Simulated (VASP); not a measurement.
# Co (P6/mmm) in VASP: further runs, part 2 of 3

VASP 6.6.1.

### Step 3. Single point, revPBE (volume scaled by 1.12)

INCAR reads:

```
SYSTEM = Co
PREC = Accurate
ENCUT = 520
EDIFF = 1E-7
ISMEAR = -1
SIGMA = 0.1
LREAL = .False.
LASPH = .True.
NELM = 80
ALGO = Normal
ISIF = 2
LWAVE = .False.
LCHARG = .False.
GGA = RE
NBANDS = 20
```

KPOINTS reads:

```
regular mesh
0
Gamma
  10 10 15
  0 0 0
```

POSCAR reads:

```
Co
1.0
    4.0833311587      0.0000000000      0.0000000000
   -2.0416655794      3.5362685155      0.0000000000
    0.0000000000      0.0000000000      2.5037562686
Co
3
Direct
    0.0000000000      0.0000000000      0.0000000000
    0.3333333333      0.6666666667      0.5000000000
    0.6666666667      0.3333333333      0.5000000000
```

Potentials or basis: VASP PAW PBE potentials, release 64 (Co).

Command:

```
$ cat potpaw_PBE.64/Co/POTCAR > POTCAR
$ mpirun -np 1 vasp_std > vasp.out
```

OUTCAR:

```text
SYSTEM = Co
   PREC = Accurate
   ENCUT = 520
   EDIFF = 1E-7
   ISMEAR = -1
   LREAL = .False.
   LASPH = .True.
   NELM = 80
   ISIF = 2
   GGA = RE

 ion  position               nearest neighbor table
   1  0.000  0.000  0.000-   2 2.67   3 2.67   2 2.67   3 2.67   3 2.67   3 2.67   2 2.67   2 2.67
                             3 2.67   3 2.67   2 2.67   2 2.67
   2  0.333  0.667  0.500-   3 2.36   3 2.36   3 2.36   1 2.67   1 2.67   1 2.67   1 2.67   1 2.67
                             1 2.67
   3  0.667  0.333  0.500-   2 2.36   2 2.36   2 2.36   1 2.67   1 2.67   1 2.67   1 2.67   1 2.67
                             1 2.67

  LATTYP: Found a hexagonal cell.
 ALAT       =     4.0833311587
 C/A-ratio  =     0.6131651270

  Lattice vectors:

 A1 = (   4.0833311587,   0.0000000000,   0.0000000000)
 A2 = (  -2.0416655794,   3.5362685155,   0.0000000000)
 A3 = (   0.0000000000,   0.0000000000,   2.5037562686)

Analysis of symmetry for initial positions (statically):
=====================================================================
 Subroutine PRICEL returns:
 Original cell was already a primitive cell.

 Routine SETGRP: Setting up the symmetry group for a
 hexagonal supercell.
[... 167 lines left out ...]

 E-fermi :   8.7578     XC(G=0): -12.7177

 val. band max:        8.7571411249   @ k =   0.4000   0.1000   0.0667
 cond. band min:       8.7592097984   @ k =   0.5000   0.0000   0.1333
 fundamental gap:      0.0020686735
 Fermi energy:         8.7578100335

 k-point     1 :       0.0000    0.0000    0.0000
  band No.  band energies     occupation
      1       0.6408      2.00000
      2       5.3403      2.00000
      3       6.3755      2.00000
      4       6.3755      2.00000
      5       6.4025      2.00000
      6       6.4025      2.00000
[... 541 lines left out ...]
     19      15.9997      0.00000
     20      21.8857      0.00000

 [... further k-points ...]

------------------------ aborting loop because EDIFF is reached ----------------------------------------

  FORCE on cell =-STRESS in cart. coord.  units (eV):
  Direction    XX          YY          ZZ          XY          YZ          ZX
  --------------------------------------------------------------------------------------
  -------------------------------------------------------------------------------------
  Total       -4.4700685     -4.4700685     -4.1614974      0.0000000      0.0000000      0.0000000
  in kB     -198.0947059   -198.0947059   -184.4201291      0.0000000      0.0000000      0.0000000
  external PRESSURE =    -193.5365137 kB  Pullay stress =       0.0000000 kB

 VOLUME and BASIS-vectors are now :
 -----------------------------------------------------------------------------
  energy-cutoff  :      520.00
  volume of cell :       36.15
      direct lattice vectors                 reciprocal lattice vectors
     4.083331159  0.000000000  0.000000000     0.244898090  0.141391978  0.000000000
    -2.041665579  3.536268516  0.000000000     0.000000000  0.282783956  0.000000000
     0.000000000  0.000000000  2.503756269     0.000000000  0.000000000  0.399399899

 POSITION                                       TOTAL-FORCE (eV/Angst)
 -----------------------------------------------------------------------------------
      0.00000      0.00000      0.00000        -0.000000      0.000000      0.000000
     -0.00000      2.35751      1.25188        -0.000000     -0.000000     -0.000000
      2.04167      1.17876      1.25188         0.000000      0.000000      0.000000
 -----------------------------------------------------------------------------------
    total drift:                               -0.000000      0.000000      0.000000

  FREE ENERGIE OF THE ION-ELECTRON SYSTEM (eV)
  ---------------------------------------------------
  free  energy   TOTEN  =       -18.6039794868 eV

  energy  without entropy=      -18.2511165740  energy(sigma->0) =      -18.42754803
```

OSZICAR:

```text
N       E                     dE             d eps       ncg     rms          rms(c)
DAV:   1     0.161273399145E+03    0.16127E+03   -0.11776E+04  4520   0.170E+03
DAV:   2    -0.150364777041E+02   -0.17631E+03   -0.16881E+03  4480   0.315E+02
DAV:   3    -0.221025534466E+02   -0.70661E+01   -0.65962E+01  4764   0.885E+01
DAV:   4    -0.222131709273E+02   -0.11062E+00   -0.11043E+00  5856   0.980E+00
DAV:   5    -0.222162871180E+02   -0.31162E-02   -0.31160E-02  5372   0.144E+00    0.158E+01
DAV:   6    -0.216085353892E+02    0.60775E+00   -0.46026E+01  4744   0.994E+01    0.213E+01
DAV:   7    -0.284938346481E+02   -0.68853E+01   -0.39787E+01  5124   0.145E+02    0.382E+01
DAV:   8    -0.185721682168E+02    0.99217E+01   -0.27272E+01  5244   0.593E+01    0.210E+00
DAV:   9    -0.186198356067E+02   -0.47667E-01   -0.72994E-01  4580   0.108E+01    0.113E+00
DAV:  10    -0.186051137267E+02    0.14722E-01   -0.31816E-02  5776   0.238E+00    0.479E-01
DAV:  11    -0.186041172706E+02    0.99646E-03   -0.65154E-03  6248   0.897E-01    0.324E-01
DAV:  12    -0.186041630804E+02   -0.45810E-04   -0.40153E-03  5216   0.869E-01    0.261E-01
DAV:  13    -0.186039817881E+02    0.18129E-03   -0.12511E-03  5680   0.451E-01    0.674E-02
DAV:  14    -0.186039802789E+02    0.15092E-05   -0.49201E-05  5228   0.868E-02    0.165E-02
DAV:  15    -0.186039798775E+02    0.40141E-06   -0.49946E-06  6368   0.255E-02    0.579E-03
DAV:  16    -0.186039795334E+02    0.34411E-06   -0.50391E-07  4528   0.102E-02    0.283E-03
DAV:  17    -0.186039794868E+02    0.46571E-07   -0.31485E-08  2476   0.190E-03
   1 F= -.18603979E+02 E0= -.18427548E+02  d E =-.352863E+00
```

stdout:

```text
POSCAR found type information on POSCAR Co
 POSCAR found :  1 types and       3 ions
 scaLAPACK will be used
 -----------------------------------------------------------------------------
|                                                                             |
|                                                                             |
|     You enforced a specific xc type in the INCAR file but a different       |
|     I HOPE YOU KNOW WHAT YOU ARE DOING!                                     |
|                                                                             |
 -----------------------------------------------------------------------------

 LDA part: xc-table for (Slater+PW92), standard interpolation
 POSCAR, INCAR and KPOINTS ok, starting setup
 FFT: planning ... GRIDC
 FFT: planning ... GRID_SOFT
 FFT: planning ... GRID
 WAVECAR not read
 entering main loop
```

Wall time 3 min (1 thread of AMD EPYC 7R13, shared host); peak memory 0.16 GiB.

Results:

- Free energy: -18.6040 eV
- Pressure: -19.4 GPa

Stress tensor (GPa, compression positive):
```
-19.81   0.00   0.00
  0.00 -19.81   0.00
  0.00   0.00 -18.44
```

Caveat: the cell differs from its parent crystal (volume scaled by 1.12); the PAW data sets were made with another functional, which shifts forces and pressure a little; the run has no spin polarisation.

### Step 4. Single point, revPBE

This run uses another cell than the first one, of 10.76 Å³/atom, 0.926 times its volume.

INCAR reads:

```
SYSTEM = Co
PREC = Accurate
ENCUT = 520
EDIFF = 1E-6
ISMEAR = -1
SIGMA = 0.1
LREAL = .FALSE.
LASPH = .TRUE.
NELM = 80
ALGO = Normal
ISIF = 2
LWAVE = .FALSE.
LCHARG = .FALSE.
GGA = RE
NBANDS = 20
```

KPOINTS reads:

```
regular mesh
0
G
  12 12 17
  0 0 0
```

POSCAR reads:

```
Co
1.0
    3.9319555098      0.0000000000      0.0000000000
   -1.9659777549      3.4051733581      0.0000000000
    0.0000000000      0.0000000000      2.4109379996
Co
3
Direct
    0.0000000000      0.0000000000      0.0000000000
    0.3333333333      0.6666666667      0.5000000000
    0.6666666667      0.3333333333      0.5000000000
```

Potentials or basis: VASP PAW PBE potentials, release 64 (Co).

Command:

```
$ cat potpaw_PBE.64/Co/POTCAR > POTCAR
$ mpirun -np 1 vasp_std > vasp.out
```

OUTCAR:

```text
SYSTEM = Co
   PREC = Accurate
   ENCUT = 520
   EDIFF = 1E-6
   ISMEAR = -1
   LREAL = .FALSE.
   LASPH = .TRUE.
   NELM = 80
   ISIF = 2
   GGA = RE

 ion  position               nearest neighbor table
   1  0.000  0.000  0.000-   2 2.57   3 2.57   2 2.57   3 2.57   3 2.57   3 2.57   2 2.57   2 2.57
                             3 2.57   3 2.57   2 2.57   2 2.57
   2  0.333  0.667  0.500-   3 2.27   3 2.27   3 2.27   1 2.57   1 2.57   1 2.57   1 2.57   1 2.57
                             1 2.57
   3  0.667  0.333  0.500-   2 2.27   2 2.27   2 2.27   1 2.57   1 2.57   1 2.57   1 2.57   1 2.57
                             1 2.57

  LATTYP: Found a hexagonal cell.
 ALAT       =     3.9319555098
 C/A-ratio  =     0.6131651270

  Lattice vectors:

 A1 = (   3.9319555098,   0.0000000000,   0.0000000000)
 A2 = (  -1.9659777549,   3.4051733581,   0.0000000000)
 A3 = (   0.0000000000,   0.0000000000,   2.4109379996)

Analysis of symmetry for initial positions (statically):
=====================================================================
 Subroutine PRICEL returns:
 Original cell was already a primitive cell.

 Routine SETGRP: Setting up the symmetry group for a
 hexagonal supercell.

 Subroutine GETGRP returns: Found 24 space group operations
 (whereof 24 operations were pure point group operations)
 out of a pool of 24 trial point group operations.

The static configuration has the point symmetry D_6h.

Analysis of symmetry for dynamics (positions and initial velocities):
=====================================================================
 Subroutine PRICEL returns:
 Original cell was already a primitive cell.

 Routine SETGRP: Setting up the symmetry group for a
 hexagonal supercell.

 Subroutine GETGRP returns: Found 24 space group operations
 (whereof 24 operations were pure point group operations)
 out of a pool of 24 trial point group operations.

The dynamic configuration has the point symmetry D_6h.

 Subroutine INISYM returns: Found 24 space group operations
 (whereof 24 operations are pure point group operations),
 and found     1 'primitive' translations

----------------------------------------------------------------------------------------

                                     Primitive cell

  volume of cell :      32.2800

  direct lattice vectors                    reciprocal lattice vectors
     3.931955510  0.000000000  0.000000000     0.254326377  0.146835402  0.000000000
    -1.965977755  3.405173358  0.000000000     0.000000000  0.293670805  0.000000000
     0.000000000  0.000000000  2.410938000     0.000000000  0.000000000  0.414776324

  length of vectors
     3.931955510  3.931955510  2.410938000     0.293670805  0.293670805  0.414776324

  position of ions in fractional coordinates (direct lattice)
     0.000000000  0.000000000  0.000000000
     0.333333333  0.666666667  0.500000000
     0.666666667  0.333333333  0.500000000

  ion indices of the primitive-cell ions
   primitive index   ion index
                 1           1
                 2           2
                 3           3

----------------------------------------------------------------------------------------

 KPOINTS: regular mesh

Automatic generation of k-mesh.
 Grid dimensions read from file:
 generate k-points for:   12   12   17

 Generating k-lattice:

  Cartesian coordinates                     Fractional coordinates (reciprocal lattice)
     0.021193865  0.012236284  0.000000000     0.083333333 -0.000000000  0.000000000
     0.000000000  0.024472567  0.000000000     0.000000000  0.083333333  0.000000000
     0.000000000  0.000000000  0.024398607     0.000000000  0.000000000  0.058823529

  Length of vectors
     0.024472567  0.024472567  0.024398607

  Shift w.r.t. Gamma in fractional coordinates (k-lattice)
     0.000000000  0.000000000  0.000000000

 Subroutine IBZKPT returns following result:
 ===========================================

 Found    171 irreducible k-points:

 Following reciprocal coordinates:
            Coordinates               Weight
  0.000000  0.000000  0.000000      1.000000
  0.083333  0.000000  0.000000      6.000000
  0.166667  0.000000  0.000000      6.000000
  0.250000  0.000000  0.000000      6.000000
  0.333333  0.000000  0.000000      6.000000
  0.416667  0.000000  0.000000      6.000000
[... 16 lines left out ...]
  0.250000  0.000000  0.058824     12.000000
  0.333333  0.000000  0.058824     12.000000
 [... further k-points ...]
   k-points           NKPTS =    171   k-points in BZ     NKDIM =    171   number of bands    NBANDS=     20
   number of dos      NEDOS =    301   number of ions     NIONS =      3
   total plane-waves  NPLWV =  16200
   dimension x,y,z NGX =    30 NGY =   30 NGZ =   18
   dimension x,y,z NGXF=    60 NGYF=   60 NGZF=   36
   ions per type =               3
   NGX,Y,Z   is equivalent  to a cutoff of  12.68, 12.68, 12.41 a.u.
   NGXF,Y,Z  is equivalent  to a cutoff of  25.37, 25.37, 24.82 a.u.
 SYSTEM =  Co
   PREC   = accura    normal or accurate (medium, high low for compatibility)
   ISTART =      0    job   : 0-new  1-cont  2-samecut
   ICHARG =      2    charge: 1-file 2-atom 10-const
   ISPIN  =      1    spin polarized calculation?
   LNONCOLLINEAR =      F non collinear calculations
   LSORBIT =      F    spin-orbit coupling
   LASPH  =      T    aspherical Exc in radial PAW
   ENCUT  =  520.0 eV  38.22 Ry    6.18 a.u.   7.31  7.31  4.48*2*pi/ulx,y,z
   NELM   =     80;   NELMIN=  2; NELMDL= -5     # of ELM steps
   EDIFF  = 0.1E-05   stopping-criterion for ELM
   LREAL  =      F    real-space projection
   EDIFFG = 0.1E-04   stopping-criterion for IOM
   NSW    =      0    number of steps for IOM
   IBRION =     -1    ionic relax: 0-MD 1-quasi-New 2-CG
   NFREE  =      0    steps in history (QN), initial steepest desc. (CG)
   ISIF   =      2    stress and relaxation
   ISYM   =      2    0-nonsym 1-usesym 2-fastsym
   POTIM  = 0.5000    time-step for ionic-motion
   TEBEG  =    0.0;   TEEND  =   0.0 temperature during run
   PSTRESS=    0.0 pullay stress
   NELECT =      27.0000    total number of electrons
   NUPDOWN=      -1.0000    fix difference up-down
   EMIN   =  10.00;   EMAX   =-10.00  energy-range for DOS
   EFERMI =   0.00;   METHOD = LEGACY
   ISMEAR =    -1;   SIGMA  =   0.10  broadening in eV -4-tet -1-fermi 0-gaus
   EFERMI_NEDOS =   21; number of points for ismear=-14 and -15
   IALGO  =     38    algorithm
   IMIX   =      4    mixing-type and parameters
     AMIX     =   0.40;   BMIX     =  1.00
     AMIX_MAG =   1.60;   BMIX_MAG =  1.00
  volume/ion in A,a.u.               =      10.76        72.61
  Fermi-wavevector in a.u.,A,eV,Ry     =   1.542475  2.914855 32.371377  2.379229
  Thomas-Fermi vector in A             =   2.648274
   LORBIT       =      0    0 simple, 1 ext, 2 COOP (PROOUT), +10 PAW based schemes
   GGA     = RE    functional components
   LHFCALC =     F    Hartree Fock is set to
   AEXX    =    0.0000 exact exchange contribution
   IVDW    =     0    specifies the selected vdW correction
   LEPSILON=     F    determine dielectric tensor
   LRPA    =     F    only Hartree local field effects (RPA)
 non-spin polarized calculation
  energy-cutoff  :      520.00
  volume of cell :       32.28
 maximum number of plane-waves:       909
 NGX is ok and might be reduce to    30
   NGX = 15   NGY = 15   NGZ =  9

 number of electron      27.0000009 magnetization

 Free energy of the ion-electron system (eV)
  ---------------------------------------------------
  ext. energy  EPLUGINS =         0.00000000
  ---------------------------------------------------
  free energy    TOTEN  =       -18.87161825 eV

  energy without entropy =      -18.56221289  energy(sigma->0) =      -18.71691557

 E-fermi :  10.3705     XC(G=0): -13.3791

 val. band max:       10.3685327535   @ k =   0.0833   0.0000   0.4706
 cond. band min:      10.3718918177   @ k =   0.3333   0.1667   0.1176
 fundamental gap:      0.0033590641
 Fermi energy:        10.3704780158

 k-point     1 :       0.0000    0.0000    0.0000
  band No.  band energies     occupation
      1       1.5222      2.00000
      2       6.3438      2.00000
      3       7.5748      2.00000
      4       7.5748      2.00000
      5       7.5913      2.00000
      6       7.5913      2.00000
[... 12 lines left out ...]
     19      17.2934      0.00000
[... 513 lines left out ...]
      4       7.1981      2.00000
      5       7.3450      2.00000
      6       7.9823      2.00000
[... 12 lines left out ...]
     19      17.9331      0.00000
     20      23.3244      0.00000

 [... further k-points ...]

------------------------ aborting loop because EDIFF is reached ----------------------------------------

  FORCE on cell =-STRESS in cart. coord.  units (eV):
  Direction    XX          YY          ZZ          XY          YZ          ZX
  --------------------------------------------------------------------------------------
  -------------------------------------------------------------------------------------
  Total       -0.0973561     -0.0973561     -0.0541826      0.0000000     -0.0000000      0.0000000
  in kB       -4.8321432     -4.8321432     -2.6892841      0.0000000     -0.0000000      0.0000000
  external PRESSURE =      -4.1178568 kB  Pullay stress =       0.0000000 kB

 VOLUME and BASIS-vectors are now :
 -----------------------------------------------------------------------------
  energy-cutoff  :      520.00
  volume of cell :       32.28
      direct lattice vectors                 reciprocal lattice vectors
     3.931955510  0.000000000  0.000000000     0.254326377  0.146835402  0.000000000
    -1.965977755  3.405173358  0.000000000     0.000000000  0.293670805  0.000000000
     0.000000000  0.000000000  2.410938000     0.000000000  0.000000000  0.414776324

 POSITION                                       TOTAL-FORCE (eV/Angst)
 -----------------------------------------------------------------------------------
      0.00000      0.00000      0.00000        -0.000000      0.000000      0.000000
     -0.00000      2.27012      1.20547        -0.000000      0.000000      0.000000
      1.96598      1.13506      1.20547         0.000000     -0.000000     -0.000000
 -----------------------------------------------------------------------------------
    total drift:                               -0.000000      0.000000      0.000000

  FREE ENERGIE OF THE ION-ELECTRON SYSTEM (eV)
  ---------------------------------------------------
  free  energy   TOTEN  =       -18.8716182487 eV

  energy  without entropy=      -18.5622128853  energy(sigma->0) =      -18.71691557
```

OSZICAR:

```text
N       E                     dE             d eps       ncg     rms          rms(c)
DAV:   1     0.163185627786E+03    0.16319E+03   -0.11785E+04  6920   0.176E+03
DAV:   2    -0.152317773213E+02   -0.17842E+03   -0.17069E+03  6840   0.321E+02
DAV:   3    -0.222998213693E+02   -0.70680E+01   -0.66989E+01  7260   0.909E+01
DAV:   4    -0.224088191910E+02   -0.10900E+00   -0.10889E+00  9228   0.981E+00
DAV:   5    -0.224114033688E+02   -0.25842E-02   -0.25840E-02  8300   0.134E+00    0.173E+01
DAV:   6    -0.214961114827E+02    0.91529E+00   -0.40092E+01  7324   0.956E+01    0.201E+01
DAV:   7    -0.274846286821E+02   -0.59885E+01   -0.48075E+01  7808   0.148E+02    0.359E+01
DAV:   8    -0.188609964304E+02    0.86236E+01   -0.26126E+01  7980   0.621E+01    0.229E+00
DAV:   9    -0.188895388545E+02   -0.28542E-01   -0.64992E-01  6956   0.100E+01    0.121E+00
DAV:  10    -0.188728965797E+02    0.16642E-01   -0.33220E-02  8792   0.250E+00    0.486E-01
DAV:  11    -0.188717087259E+02    0.11879E-02   -0.78724E-03  9604   0.108E+00    0.303E-01
DAV:  12    -0.188718056038E+02   -0.96878E-04   -0.37430E-03  7896   0.886E-01    0.244E-01
DAV:  13    -0.188716166767E+02    0.18893E-03   -0.11458E-03  9440   0.458E-01    0.531E-02
DAV:  14    -0.188716189958E+02   -0.23191E-05   -0.33464E-05  7688   0.665E-02    0.137E-02
DAV:  15    -0.188716182487E+02    0.74707E-06   -0.30723E-06  4212   0.235E-02
   1 F= -.18871618E+02 E0= -.18716916E+02  d E =-.309405E+00
```

stdout:

```text
POSCAR found type information on POSCAR Co
 POSCAR found :  1 types and       3 ions
 scaLAPACK will be used
 -----------------------------------------------------------------------------
|                                                                             |
|                                                                             |
|     You enforced a specific xc type in the INCAR file but a different       |
|     I HOPE YOU KNOW WHAT YOU ARE DOING!                                     |
|                                                                             |
 -----------------------------------------------------------------------------

 LDA part: xc-table for (Slater+PW92), standard interpolation
 POSCAR, INCAR and KPOINTS ok, starting setup
 FFT: planning ... GRIDC
 FFT: planning ... GRID_SOFT
 FFT: planning ... GRID
 WAVECAR not read
 entering main loop
```

It took 3.3 min on 1 thread of AMD EPYC 7R13, shared host; peak memory 0.18 GiB.

What came out:

* Free energy: -18.8716 eV
* Pressure: -0.4 GPa

Stress tensor (GPa, compression positive):
```
-0.48  0.00  0.00
 0.00 -0.48  0.00
 0.00  0.00 -0.27
```

Caveat: the PAW data sets were made with another functional, which shifts forces and pressure a little; the run has no spin polarisation. Spin polarisation is off, so any magnetic state and its effect on volume and gap are missing.

[end of part 2 of 3]
